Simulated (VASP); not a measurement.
# SnS (Pnma) in VASP: a series of runs

Runs on SnS. Level: PBE. Tasks: single point, relaxation of cell and atoms, relaxation of shape and atoms at fixed volume.

Everything below comes from runs of VASP 6.6.1. Logs are shortened: lines on timing, memory, paths and dates and some standing lists are left out, and cuts for length are marked.

**1. The cell of the first run**

Symmetry: Pnma, No. 62, orthorhombic system. The conventional cell has a = 11.616 Å, b = 4.033 Å, c = 4.509 Å, α = 90.00°, β = 90.00°, γ = 90.00°. Sn (site symmetry m) has 6 S at 2.65 to 3.56 Å and 2 Sn at 3.71 Å within 3.8 Å. S (site symmetry m) has 6 Sn at 2.65 to 3.56 Å within 3.6 Å.

**2. Single point, PBE (26.41 Å³/atom)**

Input file INCAR:

```
SYSTEM = SnS
  PREC = Accurate
  ENCUT = 500
  EDIFF = 1E-6
  ISMEAR = 0
  SIGMA = 0.02
  LREAL = .FALSE.
  LASPH = .TRUE.
  NELM = 120
  ALGO = Normal
  ISIF = 2
  LWAVE = .FALSE.
  LCHARG = .FALSE.
  GGA = PE
  NBANDS = 50
  GGA_COMPAT = .FALSE.
```

Input file KPOINTS:

```
regular mesh
0
G
  4 8 6
  0 0 0
```

Input file POSCAR:

```
SnS
1.0
   11.6156784657      0.0000000000      0.0000000000
    0.0000000000      4.0332721622      0.0000000000
    0.0000000000      0.0000000000      4.5094199828
Sn S
4 4
Direct
    0.1238176632      0.2500000000      0.1329135080
    0.3761823368      0.7500000000      0.6329135080
    0.6238176632      0.2500000000      0.3670864920
    0.8761823368      0.7500000000      0.8670864920
    0.8480828002      0.2500000000      0.4792415382
    0.6519171998      0.7500000000      0.9792415382
    0.3480828002      0.2500000000      0.0207584618
    0.1519171998      0.7500000000      0.5207584618
```

Potentials or basis: VASP PAW PBE potentials, release 64 (Sn_d, S).

Run with:

```bash
cat potpaw_PBE.64/Sn_d/POTCAR potpaw_PBE.64/S/POTCAR > POTCAR
mpirun -np 1 vasp_std > vasp.out
```

OUTCAR:

```text
SYSTEM = SnS
   PREC = Accurate
   ENCUT = 500
   EDIFF = 1E-6
   ISMEAR = 0
   LREAL = .FALSE.
   LASPH = .TRUE.
   NELM = 120
   ISIF = 2
   GGA = PE

 ion  position               nearest neighbor table
   1  0.124  0.250  0.133-   7 2.65   8 2.69   8 2.69   4 3.71   4 3.71
   2  0.376  0.750  0.633-   8 2.65   7 2.69   7 2.69   3 3.71   3 3.71
   3  0.624  0.250  0.367-   5 2.65   6 2.69   6 2.69   2 3.71   2 3.71
   4  0.876  0.750  0.867-   6 2.65   5 2.69   5 2.69   1 3.71   1 3.71
   5  0.848  0.250  0.479-   3 2.65   4 2.69   4 2.69
   6  0.652  0.750  0.979-   4 2.65   3 2.69   3 2.69
   7  0.348  0.250  0.021-   1 2.65   2 2.69   2 2.69
   8  0.152  0.750  0.521-   2 2.65   1 2.69   1 2.69

  LATTYP: Found a simple orthorhombic cell.
 ALAT       =     4.0332721622
 B/A-ratio  =     1.1180549691
 C/A-ratio  =     2.8799639594

  Lattice vectors:

 A1 = (   0.0000000000,   4.0332721622,   0.0000000000)
 A2 = (   0.0000000000,   0.0000000000,   4.5094199828)
 A3 = (  11.6156784657,   0.0000000000,   0.0000000000)

Analysis of symmetry for initial positions (statically):
=====================================================================
 Subroutine PRICEL returns:
 Original cell was already a primitive cell.

 Routine SETGRP: Setting up the symmetry group for a
 simple orthorhombic supercell.

 Subroutine GETGRP returns: Found  8 space group operations
 (whereof  2 operations were pure point group operations)
 out of a pool of  8 trial point group operations.

The static configuration has the point symmetry S_2 .
 The point group associated with its full space group is D_2h.

Analysis of symmetry for dynamics (positions and initial velocities):
=====================================================================
 Subroutine PRICEL returns:
 Original cell was already a primitive cell.

 Routine SETGRP: Setting up the symmetry group for a
 simple orthorhombic supercell.

 Subroutine GETGRP returns: Found  8 space group operations
 (whereof  2 operations were pure point group operations)
 out of a pool of  8 trial point group operations.

The dynamic configuration has the point symmetry S_2 .
 The point group associated with its full space group is D_2h.

 Subroutine INISYM returns: Found  8 space group operations
 (whereof  2 operations are pure point group operations),
 and found     1 'primitive' translations

----------------------------------------------------------------------------------------

                                     Primitive cell

  volume of cell :     211.2627

  direct lattice vectors                    reciprocal lattice vectors
    11.615678466  0.000000000  0.000000000     0.086090537  0.000000000  0.000000000
     0.000000000  4.033272162  0.000000000     0.000000000  0.247937645  0.000000000
     0.000000000  0.000000000  4.509419983     0.000000000  0.000000000  0.221758010

  length of vectors
    11.615678466  4.033272162  4.509419983     0.086090537  0.247937645  0.221758010

  position of ions in fractional coordinates (direct lattice)
     0.123817663  0.250000000  0.132913508
     0.376182337  0.750000000  0.632913508
     0.623817663  0.250000000  0.367086492
     0.876182337  0.750000000  0.867086492
     0.848082800  0.250000000  0.479241538
     0.651917200  0.750000000  0.979241538
     0.348082800  0.250000000  0.020758462
     0.151917200  0.750000000  0.520758462

  ion indices of the primitive-cell ions
   primitive index   ion index
                 1           1
                 2           2
                 3           3
                 4           4
                 5           5
                 6           6
                 7           7
                 8           8

----------------------------------------------------------------------------------------

 KPOINTS: regular mesh

Automatic generation of k-mesh.
 Grid dimensions read from file:
 generate k-points for:    4    8    6

 Generating k-lattice:

  Cartesian coordinates                     Fractional coordinates (reciprocal lattice)
     0.021522634  0.000000000  0.000000000     0.250000000  0.000000000  0.000000000
     0.000000000  0.030992206  0.000000000     0.000000000  0.125000000  0.000000000
     0.000000000  0.000000000  0.036959668     0.000000000  0.000000000  0.166666667

  Length of vectors
     0.021522634  0.030992206  0.036959668

  Shift w.r.t. Gamma in fractional coordinates (k-lattice)
     0.000000000  0.000000000  0.000000000

 Subroutine IBZKPT returns following result:
 ===========================================

 Found     60 irreducible k-points:

 Following reciprocal coordinates:
            Coordinates               Weight
  0.000000  0.000000  0.000000      1.000000
  0.250000  0.000000  0.000000      2.000000
  0.500000  0.000000  0.000000      1.000000
  0.000000  0.125000  0.000000      2.000000
  0.250000  0.125000  0.000000      4.000000
  0.500000  0.125000  0.000000      2.000000
[... 16 lines left out ...]
  0.250000  0.250000  0.166667      8.000000
  0.500000  0.250000  0.166667      4.000000
 [... further k-points ...]
   k-points           NKPTS =     60   k-points in BZ     NKDIM =     60   number of bands    NBANDS=     50
   number of dos      NEDOS =    301   number of ions     NIONS =      8
   total plane-waves  NPLWV =  97200
   dimension x,y,z NGX =    90 NGY =   30 NGZ =   36
   dimension x,y,z NGXF=   180 NGYF=   60 NGZF=   72
   ions per type =               4   4
   NGX,Y,Z   is equivalent  to a cutoff of  12.88, 12.37, 13.27 a.u.
   NGXF,Y,Z  is equivalent  to a cutoff of  25.76, 24.73, 26.54 a.u.
 SYSTEM =  SnS
   PREC   = accura    normal or accurate (medium, high low for compatibility)
   ISTART =      0    job   : 0-new  1-cont  2-samecut
   ICHARG =      2    charge: 1-file 2-atom 10-const
   ISPIN  =      1    spin polarized calculation?
   LNONCOLLINEAR =      F non collinear calculations
   LSORBIT =      F    spin-orbit coupling
   LASPH  =      T    aspherical Exc in radial PAW
   ENCUT  =  500.0 eV  36.75 Ry    6.06 a.u.  21.18  7.35  8.22*2*pi/ulx,y,z
   NELM   =    120;   NELMIN=  2; NELMDL= -5     # of ELM steps
   EDIFF  = 0.1E-05   stopping-criterion for ELM
   LREAL  =      F    real-space projection
   EDIFFG = 0.1E-04   stopping-criterion for IOM
   NSW    =      0    number of steps for IOM
   IBRION =     -1    ionic relax: 0-MD 1-quasi-New 2-CG
   NFREE  =      0    steps in history (QN), initial steepest desc. (CG)
   ISIF   =      2    stress and relaxation
   ISYM   =      2    0-nonsym 1-usesym 2-fastsym
   POTIM  = 0.5000    time-step for ionic-motion
   TEBEG  =    0.0;   TEEND  =   0.0 temperature during run
   PSTRESS=    0.0 pullay stress
   NELECT =      80.0000    total number of electrons
   NUPDOWN=      -1.0000    fix difference up-down
   EMIN   =  10.00;   EMAX   =-10.00  energy-range for DOS
   EFERMI =   0.00;   METHOD = LEGACY
   ISMEAR =     0;   SIGMA  =   0.02  broadening in eV -4-tet -1-fermi 0-gaus
   EFERMI_NEDOS =   21; number of points for ismear=-14 and -15
   IALGO  =     38    algorithm
   IMIX   =      4    mixing-type and parameters
     AMIX     =   0.40;   BMIX     =  1.00
     AMIX_MAG =   1.60;   BMIX_MAG =  1.00
  volume/ion in A,a.u.               =      26.41       178.21
  Fermi-wavevector in a.u.,A,eV,Ry     =   1.184397  2.238185 19.086196  1.402796
  Thomas-Fermi vector in A             =   2.320612
   LORBIT       =      0    0 simple, 1 ext, 2 COOP (PROOUT), +10 PAW based schemes
   GGA     = PE    functional components
   LHFCALC =     F    Hartree Fock is set to
   AEXX    =    0.0000 exact exchange contribution
   IVDW    =     0    specifies the selected vdW correction
   LEPSILON=     F    determine dielectric tensor
   LRPA    =     F    only Hartree local field effects (RPA)
 non-spin polarized calculation
 Gauss-broadening in eV      SIGMA  =   0.02
  energy-cutoff  :      500.00
  volume of cell :      211.26
 maximum number of plane-waves:      5406
 NGX is ok and might be reduce to    90

 number of electron      80.0000024 magnetization

 Free energy of the ion-electron system (eV)
  ---------------------------------------------------
  ext. energy  EPLUGINS =         0.00000000
  ---------------------------------------------------
  free energy    TOTEN  =       -35.45000627 eV

  energy without entropy =      -35.45000627  energy(sigma->0) =      -35.45000627

 E-fermi :   5.1155     XC(G=0):  -9.4077

 val. band max:        5.0116405636   @ k =   0.0000   0.0000   0.3333
 cond. band min:       6.1290522521   @ k =   0.0000   0.3750   0.0000
 fundamental gap:      1.1174116885
 Fermi energy:         5.1155089717

 k-point     1 :       0.0000    0.0000    0.0000
  band No.  band energies     occupation
      1     -16.0103      2.00000
      2     -16.0033      2.00000
      3     -15.9951      2.00000
      4     -15.9920      2.00000
      5     -15.9888      2.00000
      6     -15.9865      2.00000
[... 42 lines left out ...]
     49      10.2101      0.00000
     50      10.4562      0.00000

 k-point     2 :       0.2500    0.0000    0.0000
  band No.  band energies     occupation
      1     -16.0094      2.00000
      2     -16.0045      2.00000
      3     -15.9945      2.00000
      4     -15.9924      2.00000
      5     -15.9886      2.00000
      6     -15.9871      2.00000
[... 42 lines left out ...]
     49      10.1628      0.00000
     50      10.3511      0.00000

 k-point     3 :       0.5000    0.0000    0.0000
  band No.  band energies     occupation
      1     -16.0071      2.00000
      2     -16.0071      2.00000
      3     -15.9934      2.00000
      4     -15.9934      2.00000
      5     -15.9880      2.00000
      6     -15.9880      2.00000
[... 42 lines left out ...]
     49       9.9884      0.00000
     50       9.9884      0.00000

 k-point     4 :       0.0000    0.1250    0.0000
  band No.  band energies     occupation
      1     -16.0068      2.00000
      2     -16.0009      2.00000
      3     -15.9919      2.00000
      4     -15.9910      2.00000
      5     -15.9890      2.00000
      6     -15.9885      2.00000
[... 999 lines left out ...]
 k-point    23 :       0.2500    0.2500    0.1667
  band No.  band energies     occupation
      1     -16.0016      2.00000
      2     -15.9994      2.00000
      3     -15.9968      2.00000
      4     -15.9958      2.00000
      5     -15.9862      2.00000
      6     -15.9852      2.00000
[... 42 lines left out ...]
     49       9.3727      0.00000
     50       9.8223      0.00000

 k-point    24 :       0.5000    0.2500    0.1667
  band No.  band energies     occupation
      1     -16.0006      2.00000
      2     -16.0006      2.00000
      3     -15.9962      2.00000
      4     -15.9962      2.00000
      5     -15.9858      2.00000
      6     -15.9858      2.00000
[... 42 lines left out ...]
     49       9.5751      0.00000
     50       9.5751      0.00000

 [... further k-points ...]

------------------------ aborting loop because EDIFF is reached ----------------------------------------

  FORCE on cell =-STRESS in cart. coord.  units (eV):
  Direction    XX          YY          ZZ          XY          YZ          ZX
  --------------------------------------------------------------------------------------
  -------------------------------------------------------------------------------------
  Total       -0.8080428     -0.8725206     -0.7776219      0.0000000      0.0000000      0.0000000
  in kB       -6.1280476     -6.6170354     -5.8973417      0.0000000      0.0000000      0.0000000
  external PRESSURE =      -6.2141415 kB  Pullay stress =       0.0000000 kB

 VOLUME and BASIS-vectors are now :
 -----------------------------------------------------------------------------
  energy-cutoff  :      500.00
  volume of cell :      211.26
      direct lattice vectors                 reciprocal lattice vectors
    11.615678466  0.000000000  0.000000000     0.086090537  0.000000000  0.000000000
     0.000000000  4.033272162  0.000000000     0.000000000  0.247937645  0.000000000
     0.000000000  0.000000000  4.509419983     0.000000000  0.000000000  0.221758010

 POSITION                                       TOTAL-FORCE (eV/Angst)
 -----------------------------------------------------------------------------------
      1.43823      1.00832      0.59936        -0.005989      0.000000     -0.000676
      4.36961      3.02495      2.85407         0.005989      0.000000     -0.000676
      7.24607      1.00832      1.65535        -0.005989     -0.000000      0.000676
     10.17745      3.02495      3.91006         0.005989      0.000000      0.000676
      9.85106      1.00832      2.16110         0.004198     -0.000000      0.000927
      7.57246      3.02495      4.41581        -0.004198     -0.000000      0.000927
      4.04322      1.00832      0.09361         0.004198     -0.000000     -0.000927
      1.76462      3.02495      2.34832        -0.004198     -0.000000     -0.000927
 -----------------------------------------------------------------------------------
    total drift:                                0.000000     -0.000000     -0.000000

  FREE ENERGIE OF THE ION-ELECTRON SYSTEM (eV)
  ---------------------------------------------------
  free  energy   TOTEN  =       -35.4500062673 eV

  energy  without entropy=      -35.4500062673  energy(sigma->0) =      -35.45000627
```

Wall time 11 min (1 thread of Intel Xeon Platinum 8375C at 2.90GHz (Ice Lake), shared host); peak memory 0.56 GiB.

Results:

* Free energy: -35.4500 eV
* Pressure: -0.6 GPa
* Largest force: 0.006 eV/Å
* Band gap on the k mesh: 1.12 eV (least direct gap 1.38 eV)

Forces on the atoms (eV/Å):
```
Sn  -0.006  0.000 -0.001
Sn   0.006  0.000 -0.001
Sn  -0.006  0.000  0.001
Sn   0.006  0.000  0.001
S    0.004  0.000  0.001
S   -0.004  0.000  0.001
S    0.004  0.000 -0.001
S   -0.004  0.000 -0.001
```

Caveat: spin-orbit coupling is left out, which moves the levels of the heavy elements.

**3. Relaxation of cell and atoms, PBE**

This run uses another cell than the first one, of 24.19 Å³/atom.

Input file INCAR:

```
ALGO     = Normal         # electronic algorithm
EDIFF    = 1E-7           # SCF threshold, eV
EDIFFG   = -0.005         # ionic threshold
ENCUT    = 520            # plane-wave cutoff, eV
GGA      = PE             # functional
GGA_COMPAT= F            
IBRION   = 2              # ionic algorithm
ISIF     = 3              # what is computed and relaxed
ISMEAR   = 0              # smearing method
KPAR     = 8            
LASPH    = T              # aspherical terms in the spheres
LCHARG   = F              # write CHGCAR
LREAL    = F              # projectors in reciprocal space
LWAVE    = F              # write WAVECAR
NELM     = 120            # most SCF steps
NELMIN   = 4            
NSW      = 100            # ionic steps
PREC     = Accurate       # precision mode
SIGMA    = 0.02           # smearing width, eV
```

Input file KPOINTS:

```
k-points
0
Gamma
  4 8 6
```

Input file POSCAR:

```
SnS
1.0
   11.2000000000      0.0000000000      0.0000000000
    0.0000000000      3.9870000000      0.0000000000
    0.0000000000      0.0000000000      4.3340000000
Sn S
4 4
Direct
    0.1194000000      0.2500000000      0.1198000000
    0.3806000000      0.7500000000      0.6198000000
    0.6194000000      0.2500000000      0.3802000000
    0.8806000000      0.7500000000      0.8802000000
    0.8508000000      0.2500000000      0.4793000000
    0.6492000000      0.7500000000      0.9793000000
    0.3508000000      0.2500000000      0.0207000000
    0.1492000000      0.7500000000      0.5207000000
```

Potentials or basis: VASP PAW PBE potentials, release 64 (Sn_d, S).

Run with:

```bash
cat potpaw_PBE.64/Sn_d/POTCAR potpaw_PBE.64/S/POTCAR > POTCAR
mpirun -np 8 vasp_std > vasp.out
```

Run time: 16 min. Hardware: 8 MPI ranks of Intel Xeon Platinum 8488C (Sapphire Rapids), shared host; peak memory 0.61 GiB.

Results (log left out):

| Quantity | Value |
| --- | --- |
| Free energy | -35.4581 eV |
| Relaxed volume | 25.57 Å³/atom |
| Relaxed cell | a = 11.435 Å, b = 4.026 Å, c = 4.444 Å, α = 90.00°, β = 90.00°, γ = 90.00° |
| Space group after relaxing (to 0.1 Å) | Pnma (No. 62) |
| Energy gained by relaxing | 7.5 meV/atom |
| Ionic steps | 25 |
| Pressure after relaxing | 0.0 GPa |
| Largest force after relaxing | 0.005 eV/Å |
| Band gap on the k mesh | 1.04 eV (least direct gap 1.32 eV) |

Forces in eV/Å, atoms in the order of the input:
```
Sn  -0.005  0.000  0.000
Sn   0.005  0.000  0.000
Sn  -0.005  0.000  0.000
Sn   0.005  0.000  0.000
S   -0.001  0.000 -0.003
S    0.001  0.000 -0.003
S   -0.001  0.000  0.003
S    0.001  0.000  0.003
```

The path:
| step | energy change (eV) | largest force (eV/Å) | pressure (GPa) | volume (Å³) |
| --- | --- | --- | --- | --- |
| 1 | 0.0000 | 0.1394 | 2.24 | 193.53 |
| 2 | -0.0398 | 0.2261 | -0.74 | 203.15 |
| 3 | -0.0479 | 0.1232 | 0.08 | 200.24 |
| 4 | -0.0510 | 0.1008 | 0.06 | 200.80 |
| 5 | -0.0566 | 0.0377 | 0.04 | 202.41 |
| 6 | -0.0533 | 0.0856 | 0.03 | 205.64 |
| 7 | -0.0575 | 0.0107 | 0.03 | 203.46 |
| 8 | -0.0588 | 0.0238 | -0.04 | 204.07 |
| 9 | -0.0589 | 0.0316 | -0.07 | 204.34 |
| 10 | -0.0594 | 0.0143 | 0.08 | 204.08 |
| 11 | -0.0594 | 0.0130 | 0.06 | 204.13 |
| 12 | -0.0595 | 0.0163 | -0.05 | 204.57 |
| 13 | -0.0595 | 0.0099 | -0.01 | 204.38 |
| 14 | -0.0596 | 0.0091 | -0.01 | 204.40 |
| 15 | -0.0597 | 0.0071 | -0.01 | 204.45 |
| 16 | -0.0597 | 0.0069 | -0.01 | 204.56 |
| 17 | -0.0597 | 0.0108 | 0.01 | 204.51 |
| 18 | -0.0598 | 0.0123 | 0.02 | 204.49 |
| 19 | -0.0598 | 0.0102 | -0.01 | 204.57 |
| 20 | -0.0599 | 0.0095 | -0.05 | 204.75 |
| 21 | -0.0599 | 0.0088 | -0.05 | 204.74 |
| 22 | -0.0599 | 0.0066 | -0.04 | 204.71 |
| 23 | -0.0600 | 0.0030 | -0.03 | 204.65 |
| 24 | -0.0600 | 0.0082 | 0.00 | 204.54 |
| 25 | -0.0600 | 0.0046 | -0.01 | 204.59 |

Final structure:
```yaml
crystal:
  lattice:
    - [11.43492, 0.00000, 0.00000]
    - [0.00000, 4.02558, 0.00000]
    - [0.00000, 0.00000, 4.44440]
  atoms:
    - { symbol: Sn, position: [0.12163, 0.25000, 0.12806] }
    - { symbol: Sn, position: [0.37837, 0.75000, 0.62806] }
    - { symbol: Sn, position: [0.62163, 0.25000, 0.37194] }
    - { symbol: Sn, position: [0.87837, 0.75000, 0.87194] }
    - { symbol: S, position: [0.85011, 0.25000, 0.47804] }
    - { symbol: S, position: [0.64989, 0.75000, 0.97804] }
    - { symbol: S, position: [0.35011, 0.25000, 0.02196] }
    - { symbol: S, position: [0.14989, 0.75000, 0.52196] }
```

Levels at points of the mesh, in eV from the valence-band top:
```csv
k point,band 36,band 37,band 38,band 39,band 40,band 41,band 42,band 43,band 44,band 45
"(0.00, 0.00, 0.00)",-1.88,-1.66,-1.00,-0.61,-0.35,1.20,3.08,3.08,3.09,3.46
"(0.50, 0.00, 0.00)",-1.94,-1.84,-1.84,-0.44,-0.44,2.74,2.74,2.85,2.85,4.06
"(0.00, 0.50, 0.00)",-1.83,-0.82,-0.82,-0.81,-0.81,1.49,1.49,1.65,1.65,2.43
"(0.50, 0.50, 0.00)",-2.13,-0.92,-0.92,-0.92,-0.92,1.75,1.75,1.75,1.75,2.81
"(0.00, 0.00, 0.50)",-1.57,-0.76,-0.76,-0.01,-0.01,1.65,1.65,2.07,2.07,2.56
"(0.50, 0.00, 0.50)",-1.93,-0.58,-0.58,0.00,0.00,1.64,1.64,2.07,2.07,2.60
"(0.00, 0.50, 0.50)",-3.04,-2.07,-2.07,-1.18,-1.18,2.94,2.94,3.11,3.11,4.64
"(0.50, 0.50, 0.50)",-3.49,-1.41,-1.41,-1.41,-1.41,2.85,2.85,2.85,2.85,4.50
```

Caveat: spin-orbit coupling is left out, which moves the levels of the heavy elements. PBE usually gives volumes a little too large and moduli too small.

(Continued in part 2 of 2.)
